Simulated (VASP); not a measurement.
Here is a VASP 6.6.1 calculation.

Contents of INCAR:

```
PREC = Accurate
ENCUT = 600
EDIFF = 1E-6
ISMEAR = 0
SIGMA = 0.1
LREAL = False
LASPH = True
NELM = 100
ALGO = Normal
ISIF = 3
LWAVE = False
LCHARG = False
GGA = PE
IBRION = 2
NSW = 100
EDIFFG = -0.01
```

KPOINTS

```
Automatic mesh
0
Gamma
  12 12 4
```

The input POSCAR:

```
AlB2As3
1.0
    3.3278216486      0.0000000000      0.0000000000
   -1.6639108243      2.8819780869      0.0000000000
    0.0000000000      0.0000000000      9.2618697584
Al B As
1 2 3
Direct
    0.0000000000      0.0000000000      0.0000000000
    0.3333333333      0.6666666667      0.6670062874
    0.6666666667      0.3333333333      0.3329937126
    0.3333333333      0.6666666667      0.2279396135
    0.6666666667      0.3333333333      0.7720603865
    0.0000000000      0.0000000000      0.5000000000
```

Potentials or basis: VASP PAW PBE potentials, release 64 (Al, B, As).

Run with:

```console
$ cat potpaw_PBE.64/Al/POTCAR potpaw_PBE.64/B/POTCAR potpaw_PBE.64/As/POTCAR > POTCAR
$ mpirun -np 1 vasp_std > vasp.out
```

**Question.** Predict the space group after relaxing (to 0.1 Å).

**Answer.** P-3m1 (No. 164).

**Question.** What does it give for the relaxed volume?

**Answer.** 14.86 Å³/atom.

**Question.** Predict the relaxed cell.

**Answer.** a = 3.309 Å, b = 3.309 Å, c = 9.402 Å, α = 90.00°, β = 90.00°, γ = 120.00°.

Final structure:
```
CELL_PARAMETERS angstrom
3.30869 0.00000 0.00000
-1.65435 2.86541 0.00000
0.00000 0.00000 9.40244
ATOMIC_POSITIONS crystal
Al 0.00000 0.00000 0.00000
B 0.33333 0.66667 0.66825
B 0.66667 0.33333 0.33175
As 0.33333 0.66667 0.22764
As 0.66667 0.33333 0.77236
As 0.00000 0.00000 0.50000
```

Run time: the PBE cell relaxation behind this (6 atoms in its input) needed 12 min (wall time) on one MPI rank of AMD EPYC 7571. The host was shared, so the time is rough.
